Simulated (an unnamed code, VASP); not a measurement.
**Pt in VASP and in the unnamed code**

```xyz
6
Lattice="2.7712 0.0000 0.0000 0.0000 2.7712 0.0000 0.0000 0.0000 31.6850" Properties=species:S:1:pos:R:3 pbc="T T T"
Pt    0.6928    0.6928   11.0000
Pt    2.0784    2.0784   12.9089
Pt    0.6928    0.6928   14.8625
Pt    2.0784    2.0784   16.8225
Pt    0.6928    0.6928   18.7761
Pt    2.0784    2.0784   20.6850
```

Alike in both runs: task single point; functional PBEsol; k mesh 15 × 15 × 1; occupations fermi-dirac, width 0.08 eV; no spin polarisation.

|  | VASP | unnamed code |
| --- | --- | --- |
| version | VASP 6.6.1 | unnamed code |
| potentials or method | VASP PAW PBE potentials, release 64 (Pt) | PAW with the unnamed code's default frozen-core files, scalar-relativistic |
| plane-wave cutoff (eV) | 520 | 420 |
| valence electrons in the cell | 60 | 108 |

The unnamed code gave:

* rms of the force components (eV/Å): 0.001

Task: Which values does VASP return?

Result: rms of the force components (eV/Å): 0.005.

VASP's potentials were made for PBE, not for PBEsol. Atom by atom the forces differ by 0.005 eV/Å (rms over components). VASP's potentials hold 60 valence electrons a cell and the unnamed code's 108, so a difference there can come from the potentials and not from the codes.

Spin-orbit coupling is off throughout.

How long it took:

- unnamed code: 19 s of wall time on 2 threads of an Intel Xeon Platinum 8375C (Ice Lake), started by `dft run input.yaml --threads 2 --pin off --max-ram 4096MiB --backend cpu --events-out ev --progress --plain --runs-dir out`.

Each time is that of a single run on a host shared with other jobs, which can slow it. A run may also have computed things that aren't shown. The unnamed code was a development build.
